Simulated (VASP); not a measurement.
# Pt (Fm-3m) in VASP: a series of runs

The runs below take Pt through single point, relaxation of cell and atoms, with PBE.

Program: VASP 6.6.1. These are calculated values, not measurements. Logs are shortened: lines on timing, memory, paths and dates and some standing lists are left out, and cuts for length are marked.

## 1. The cell of the first run

It takes space group Fm-3m (No. 225, cubic). Conventional cell: a = 3.974 Å, b = 3.974 Å, c = 3.974 Å, α = 90.00°, β = 90.00°, γ = 90.00°. Pt (site symmetry m-3m) has 12 Pt at 2.81 Å within 3.7 Å.

## 2. Single point, PBE

Input file INCAR:

```
SYSTEM = Pt
PREC     = Accurate       ! precision mode
ENCUT    = 500            ! plane-wave cutoff, eV
EDIFF    = 1E-6           ! SCF threshold, eV
ISMEAR   = -1             ! smearing method
SIGMA    = 0.15           ! smearing width, eV
LREAL    = .FALSE.        ! projectors in reciprocal space
LASPH    = .TRUE.         ! aspherical terms in the spheres
NELM     = 120            ! most SCF steps
ALGO     = Normal         ! electronic algorithm
ISIF     = 2              ! what is computed and relaxed
LWAVE    = .FALSE.        ! write WAVECAR
LCHARG   = .FALSE.        ! write CHGCAR
GGA      = PE             ! functional
NBANDS   = 11             ! bands
GGA_COMPAT= .FALSE.
```

Input file KPOINTS:

```
Automatic mesh
0
G
  20 20 20
  0 0 0
```

Input file POSCAR:

```
Pt
1.0
    0.0000000000      1.9871275588      1.9871275588
    1.9871275588      0.0000000000      1.9871275588
    1.9871275588      1.9871275588      0.0000000000
Pt
1
Direct
    0.0000000000      0.0000000000      0.0000000000
```

Potentials or basis: VASP PAW PBE potentials, release 64 (Pt).

Started as:

```sh
$ cat potpaw_PBE.64/Pt/POTCAR > POTCAR
$ mpirun -np 1 vasp_std > vasp.out
```

OUTCAR:

```text
SYSTEM = Pt
   PREC = Accurate
   ENCUT = 500
   EDIFF = 1E-6
   ISMEAR = -1
   LREAL = .FALSE.
   LASPH = .TRUE.
   NELM = 120
   ISIF = 2
   GGA = PE

 ion  position               nearest neighbor table
   1  0.000  0.000  0.000-

  LATTYP: Found a face centered cubic cell.
 ALAT       =     3.9742551176

  Lattice vectors:

 A1 = (   0.0000000000,   1.9871275588,   1.9871275588)
 A2 = (   1.9871275588,   0.0000000000,   1.9871275588)
 A3 = (   1.9871275588,   1.9871275588,   0.0000000000)

Analysis of symmetry for initial positions (statically):
=====================================================================
 Subroutine PRICEL returns:
 Original cell was already a primitive cell.

 Routine SETGRP: Setting up the symmetry group for a
 face centered cubic supercell.

 Subroutine GETGRP returns: Found 48 space group operations
 (whereof 48 operations were pure point group operations)
 out of a pool of 48 trial point group operations.

The static configuration has the point symmetry O_h .

Analysis of symmetry for dynamics (positions and initial velocities):
=====================================================================
 Subroutine PRICEL returns:
 Original cell was already a primitive cell.

 Routine SETGRP: Setting up the symmetry group for a
 face centered cubic supercell.

 Subroutine GETGRP returns: Found 48 space group operations
 (whereof 48 operations were pure point group operations)
 out of a pool of 48 trial point group operations.

The dynamic configuration has the point symmetry O_h .

 Subroutine INISYM returns: Found 48 space group operations
 (whereof 48 operations are pure point group operations),
 and found     1 'primitive' translations

----------------------------------------------------------------------------------------

                                     Primitive cell

  volume of cell :      15.6930

  direct lattice vectors                    reciprocal lattice vectors
     0.000000000  1.987127559  1.987127559    -0.251619478  0.251619478  0.251619478
     1.987127559  0.000000000  1.987127559     0.251619478 -0.251619478  0.251619478
     1.987127559  1.987127559  0.000000000     0.251619478  0.251619478 -0.251619478

  length of vectors
     2.810222744  2.810222744  2.810222744     0.435817721  0.435817721  0.435817721

  position of ions in fractional coordinates (direct lattice)
     0.000000000  0.000000000  0.000000000

  ion indices of the primitive-cell ions
   primitive index   ion index
                 1           1

----------------------------------------------------------------------------------------

 KPOINTS: Automatic mesh

Automatic generation of k-mesh.
 Grid dimensions read from file:
 generate k-points for:   20   20   20

 Generating k-lattice:

  Cartesian coordinates                     Fractional coordinates (reciprocal lattice)
    -0.012580974  0.012580974  0.012580974     0.050000000  0.000000000  0.000000000
     0.012580974 -0.012580974  0.012580974     0.000000000  0.050000000  0.000000000
     0.012580974  0.012580974 -0.012580974     0.000000000  0.000000000  0.050000000

  Length of vectors
     0.021790886  0.021790886  0.021790886

  Shift w.r.t. Gamma in fractional coordinates (k-lattice)
     0.000000000  0.000000000  0.000000000

 Subroutine IBZKPT returns following result:
 ===========================================

 Found    256 irreducible k-points:

 Following reciprocal coordinates:
            Coordinates               Weight
  0.000000  0.000000  0.000000      1.000000
  0.050000  0.000000  0.000000      8.000000
  0.100000  0.000000  0.000000      8.000000
  0.150000  0.000000  0.000000      8.000000
  0.200000  0.000000  0.000000      8.000000
  0.250000  0.000000  0.000000      8.000000
[... 16 lines left out ...]
 -0.400000  0.050000  0.000000     24.000000
 -0.350000  0.050000  0.000000     24.000000
 [... further k-points ...]
   k-points           NKPTS =    256   k-points in BZ     NKDIM =    256   number of bands    NBANDS=     11
   number of dos      NEDOS =    301   number of ions     NIONS =      1
   total plane-waves  NPLWV =   8000
   dimension x,y,z NGX =    20 NGY =   20 NGZ =   20
   dimension x,y,z NGXF=    40 NGYF=   40 NGZF=   40
   ions per type =               1
   NGX,Y,Z   is equivalent  to a cutoff of  11.83, 11.83, 11.83 a.u.
   NGXF,Y,Z  is equivalent  to a cutoff of  23.66, 23.66, 23.66 a.u.
 SYSTEM =  Pt
   PREC   = accura    normal or accurate (medium, high low for compatibility)
   ISTART =      0    job   : 0-new  1-cont  2-samecut
   ICHARG =      2    charge: 1-file 2-atom 10-const
   ISPIN  =      1    spin polarized calculation?
   LNONCOLLINEAR =      F non collinear calculations
   LSORBIT =      F    spin-orbit coupling
   LASPH  =      T    aspherical Exc in radial PAW
   ENCUT  =  500.0 eV  36.75 Ry    6.06 a.u.   5.12  5.12  5.12*2*pi/ulx,y,z
   NELM   =    120;   NELMIN=  2; NELMDL= -5     # of ELM steps
   EDIFF  = 0.1E-05   stopping-criterion for ELM
   LREAL  =      F    real-space projection
   EDIFFG = 0.1E-04   stopping-criterion for IOM
   NSW    =      0    number of steps for IOM
   IBRION =     -1    ionic relax: 0-MD 1-quasi-New 2-CG
   NFREE  =      0    steps in history (QN), initial steepest desc. (CG)
   ISIF   =      2    stress and relaxation
   ISYM   =      2    0-nonsym 1-usesym 2-fastsym
   POTIM  = 0.5000    time-step for ionic-motion
   TEBEG  =    0.0;   TEEND  =   0.0 temperature during run
   PSTRESS=    0.0 pullay stress
   NELECT =      10.0000    total number of electrons
   NUPDOWN=      -1.0000    fix difference up-down
   EMIN   =  10.00;   EMAX   =-10.00  energy-range for DOS
   EFERMI =   0.00;   METHOD = LEGACY
   ISMEAR =    -1;   SIGMA  =   0.15  broadening in eV -4-tet -1-fermi 0-gaus
   EFERMI_NEDOS =   21; number of points for ismear=-14 and -15
   IALGO  =     38    algorithm
   IMIX   =      4    mixing-type and parameters
     AMIX     =   0.40;   BMIX     =  1.00
     AMIX_MAG =   1.60;   BMIX_MAG =  1.00
  volume/ion in A,a.u.               =      15.69       105.90
  Fermi-wavevector in a.u.,A,eV,Ry     =   1.408767  2.662183 27.002445  1.984624
  Thomas-Fermi vector in A             =   2.530891
   LORBIT       =      0    0 simple, 1 ext, 2 COOP (PROOUT), +10 PAW based schemes
   GGA     = PE    functional components
   LHFCALC =     F    Hartree Fock is set to
   AEXX    =    0.0000 exact exchange contribution
   IVDW    =     0    specifies the selected vdW correction
   LEPSILON=     F    determine dielectric tensor
   LRPA    =     F    only Hartree local field effects (RPA)
 non-spin polarized calculation
  energy-cutoff  :      500.00
  volume of cell :       15.69
 maximum number of plane-waves:       415
   NGX = 11   NGY = 11   NGZ = 11

 number of electron      10.0000002 magnetization

 Free energy of the ion-electron system (eV)
  ---------------------------------------------------
  ext. energy  EPLUGINS =         0.00000000
  ---------------------------------------------------
  free energy    TOTEN  =        -6.16213597 eV

  energy without entropy =       -6.04791158  energy(sigma->0) =       -6.10502377

 E-fermi :  10.5416     XC(G=0): -13.2525

 val. band max:       10.5346081824   @ k =   0.4000   0.1000   0.0500
 cond. band min:      10.5473336644   @ k =   0.5000   0.2500   0.0500
 fundamental gap:      0.0127254820
 Fermi energy:        10.5415576447

 k-point     1 :       0.0000    0.0000    0.0000
  band No.  band energies     occupation
      1       0.7402      2.00000
      2       6.9682      2.00000
      3       6.9682      2.00000
      4       6.9682      2.00000
      5       8.9838      1.99994
      6       8.9838      1.99994
      7      25.2606      0.00000
      8      29.9993      0.00000
      9      29.9993      0.00000
     10      29.9993      0.00000
     11      35.1983      0.00000

 k-point     2 :       0.0500    0.0000    0.0000
  band No.  band energies     occupation
      1       0.8373      2.00000
      2       6.9258      2.00000
      3       7.0066      2.00000
      4       7.0066      2.00000
      5       8.9626      1.99995
      6       8.9626      1.99995
      7      25.4081      0.00000
      8      29.4471      0.00000
      9      30.1443      0.00000
     10      30.1443      0.00000
     11      35.7935      0.00000

 k-point     3 :       0.1000    0.0000    0.0000
  band No.  band energies     occupation
      1       1.1221      2.00000
      2       6.8133      2.00000
      3       7.1098      2.00000
      4       7.1098      2.00000
      5       8.9137      1.99996
      6       8.9137      1.99996
      7      25.8160      0.00000
      8      28.2372      0.00000
      9      30.5679      0.00000
     10      30.5679      0.00000
     11      36.6190      0.00000

 k-point     4 :       0.1500    0.0000    0.0000
  band No.  band energies     occupation
      1       1.5716      2.00000
      2       6.6736      2.00000
      3       7.2392      2.00000
      4       7.2392      2.00000
      5       8.8836      1.99997
      6       8.8836      1.99997
      7      26.3401      0.00000
      8      26.8383      0.00000
      9      31.2325      0.00000
     10      31.2325      0.00000
     11      35.4529      0.00000
[... 239 lines left out ...]
 k-point    22 :      -0.4500    0.0500    0.0000
  band No.  band energies     occupation
      1       3.6781      2.00000
      2       6.8660      2.00000
      3       6.9772      2.00000
      4       9.3804      1.99913
      5      10.4376      1.33337
      6      11.2331      0.01971
      7      16.3356      0.00000
      8      24.9903      0.00000
      9      28.8606      0.00000
     10      29.3961      0.00000
     11      37.8327      0.00000

 k-point    23 :      -0.4000    0.0500    0.0000
  band No.  band energies     occupation
      1       3.6685      2.00000
      2       6.9341      2.00000
      3       7.0276      2.00000
      4       8.7528      1.99999
      5      10.1646      1.85013
      6      10.8258      0.26133
      7      17.6085      0.00000
      8      25.2272      0.00000
      9      29.1082      0.00000
     10      30.1395      0.00000
     11      36.8546      0.00000

 k-point    24 :      -0.3500    0.0500    0.0000
  band No.  band energies     occupation
      1       3.6045      2.00000
      2       7.0395      2.00000
      3       7.1218      2.00000
      4       7.8624      2.00000
      5       9.7858      1.98712
      6      10.4005      1.43842
      7      19.3403      0.00000
      8      25.6565      0.00000
      9      29.6979      0.00000
     10      31.2637      0.00000
     11      35.4907      0.00000

 [... further k-points ...]

------------------------ aborting loop because EDIFF is reached ----------------------------------------

  FORCE on cell =-STRESS in cart. coord.  units (eV):
  Direction    XX          YY          ZZ          XY          YZ          ZX
  --------------------------------------------------------------------------------------
  -------------------------------------------------------------------------------------
  Total       -0.0452208     -0.0452208     -0.0452208     -0.0000000      0.0000000     -0.0000000
  in kB       -4.6168049     -4.6168049     -4.6168049     -0.0000000      0.0000000     -0.0000000
  external PRESSURE =      -4.6168049 kB  Pullay stress =       0.0000000 kB

 VOLUME and BASIS-vectors are now :
 -----------------------------------------------------------------------------
  energy-cutoff  :      500.00
  volume of cell :       15.69
      direct lattice vectors                 reciprocal lattice vectors
     0.000000000  1.987127559  1.987127559    -0.251619478  0.251619478  0.251619478
     1.987127559  0.000000000  1.987127559     0.251619478 -0.251619478  0.251619478
     1.987127559  1.987127559  0.000000000     0.251619478  0.251619478 -0.251619478

 POSITION                                       TOTAL-FORCE (eV/Angst)
 -----------------------------------------------------------------------------------
      0.00000      0.00000      0.00000         0.000000      0.000000      0.000000
 -----------------------------------------------------------------------------------
    total drift:                                0.000000      0.000000     -0.000000

  FREE ENERGIE OF THE ION-ELECTRON SYSTEM (eV)
  ---------------------------------------------------
  free  energy   TOTEN  =        -6.1621359736 eV

  energy  without entropy=       -6.0479115756  energy(sigma->0) =       -6.10502377
```

Wall time 32 s (1 thread of Intel Xeon (Emerald Rapids), shared host); peak memory 0.16 GiB.

Results:

| Property | Result |
| --- | --- |
| Free energy | -6.1621 eV |
| Pressure | -0.5 GPa |
| Band gap on the k mesh | zero (bands 5 and 6 overlap by 2.09 eV) |

Levels at points of the mesh, in eV from the Fermi level:
| k point | band 2 | band 3 | band 4 | band 5 | band 6 | band 7 | band 8 | band 9 |
| --- | --- | --- | --- | --- | --- | --- | --- | --- |
| (0.00, 0.00, 0.00) | -3.57 | -3.57 | -3.57 | -1.56 | -1.56 | 14.72 | 19.46 | 19.46 |
| (0.50, 0.00, 0.00) | -3.63 | -3.63 | -0.34 | 0.01 | 0.01 | 5.52 | 14.27 | 18.68 |
| (0.50, 0.50, 0.00) | -6.24 | -0.03 | 0.43 | 0.43 | 1.83 | 8.43 | 11.24 | 11.24 |

Caveat: spin-orbit coupling is left out, which moves the levels of the heavy elements.

## 3. Relaxation of cell and atoms, PBE

This run uses another cell than the first one, of 15.64 Å³/atom.

Input file INCAR:

```
PREC = Accurate ; ENCUT = 500
EDIFF = 1E-7 ; ISMEAR = -1
SIGMA = 0.15 ; LREAL = False
LASPH = True ; NELM = 120
ALGO = Normal ; ISIF = 3
LWAVE = False ; LCHARG = False
GGA = PE ; IBRION = 2
NSW = 80 ; EDIFFG = -0.001
GGA_COMPAT = False ; NELMIN = 4
```

Input file KPOINTS:

```
regular mesh
0
Gamma
  20 20 20
```

Input file POSCAR:

```
Pt
1.0
    0.0000000000      1.9850570453      1.9850570453
    1.9850570453      0.0000000000      1.9850570453
    1.9850570453      1.9850570453      0.0000000000
Pt
1
Direct
    0.0000000000      0.0000000000      0.0000000000
```

Potentials or basis: VASP PAW PBE potentials, release 64 (Pt).

Started as:

```sh
$ cat potpaw_PBE.64/Pt/POTCAR > POTCAR
$ mpirun -np 1 vasp_std > vasp.out
```

Run time: 78 s. Hardware: 1 thread of Intel Xeon 8481C, shared host; peak memory 0.16 GiB.

Results (log left out):

- Free energy: -6.1621 eV
- Relaxed volume: 15.66 Å³/atom
- Relaxed cell: a = 2.808 Å, b = 2.808 Å, c = 2.808 Å, α = 60.00°, β = 60.00°, γ = 60.00°
- Space group after relaxing (to 0.1 Å): Fm-3m (No. 225)
- Energy gained by relaxing: 0.0 meV/atom
- Ionic steps: 4
- Pressure after relaxing: 0.0 GPa
- Band gap on the k mesh: zero (bands 5 and 6 overlap by 2.10 eV)

Final structure:
```
Pt
1.0
     0.00000    1.98585    1.98585
     1.98585    0.00000    1.98585
     1.98585    1.98585    0.00000
Pt
1
Direct
  0.00000 0.00000 0.00000
```

Levels at points of the mesh, in eV from the Fermi level:
| k point | band 3 | band 4 | band 5 | band 6 | band 7 | band 8 |
| --- | --- | --- | --- | --- | --- | --- |
| (0.00, 0.00, 0.00) | -3.58 | -3.58 | -1.56 | -1.56 | 14.71 | 19.46 |
| (0.50, 0.00, 0.00) | -3.64 | -0.34 | 0.01 | 0.01 | 5.53 | 14.27 |
| (0.50, 0.50, 0.00) | -0.03 | 0.43 | 0.43 | 1.83 | 8.45 | 11.25 |

Caveat: spin-orbit coupling is left out, which moves the levels of the heavy elements.
